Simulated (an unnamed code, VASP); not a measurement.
# One calculation of Mg5O, two programs

```
CELL_PARAMETERS angstrom
5.65468 0.00000 0.00000
-2.82734 4.89710 0.00000
0.00000 0.00000 6.73559
ATOMIC_POSITIONS crystal
Mg 0.00000 0.00000 0.71272
Mg 0.00000 0.00000 0.28728
Mg 0.50000 0.00000 0.00000
Mg 0.00000 0.50000 0.00000
Mg 0.50000 0.50000 0.00000
O 0.00000 0.00000 0.00000
```

Alike in both runs: task single point; functional PBE; k mesh 6 × 6 × 4; occupations gaussian, width 0.1 eV; collinear spin.

```csv
,VASP,unnamed code
version,VASP 6.6.1,unnamed code
potentials or method,"VASP PAW PBE potentials, release 64 (Mg, O)","scalar-relativistic, plane waves, PAW"
plane-wave cutoff (eV),520,420
valence electrons in the cell,16,56
```

|  | VASP | unnamed code | unnamed code less VASP |
| --- | --- | --- | --- |
| gap on the k mesh at the Fermi level (eV) | none | none | - |
| pressure (GPa) | 0.0 | 0.0 | +0.07 |
| traceless stress, the component that is largest in VASP (GPa) | -0.08 | -0.10 | -0.019 |
| rms of the force components (eV/Å) | 0.005 | 0.005 | +0.0006 |
| net moment per atom (μB) | 0.00 | 0.00 | -0.001 |

Atom by atom the forces differ by 0.001 eV/Å (rms over components). A gap of «none» marks a metal or a gap that the smearing closes. The functional is the same, so the differences come from potentials, cutoffs and numerics. VASP's potentials hold 16 valence electrons a cell and the unnamed code's 56, so a difference there can come from the potentials and not from the codes. The unnamed code's warnings: seeded moment not kept.

Run times:

|  | VASP | unnamed code |
| --- | --- | --- |
| wall time | not given | 28 s |
| run on | 1 core | 1 thread |
| processor | Intel Xeon 6975P-C (Granite Rapids) | Intel Xeon Platinum 8259CL (Skylake/Cascade Lake) |
| launch command | `mpirun -np 1 vasp_std > vasp.out` | `dft run input.yaml --threads 1 --pin off --max-ram 2560MiB --backend cpu --events-out ev --progress --plain --runs-dir out` |

Each time is that of a single run on a shared host, so it is rough. A time includes anything else that the run computed. The unnamed code was a development build. These times show the scale of the cost.
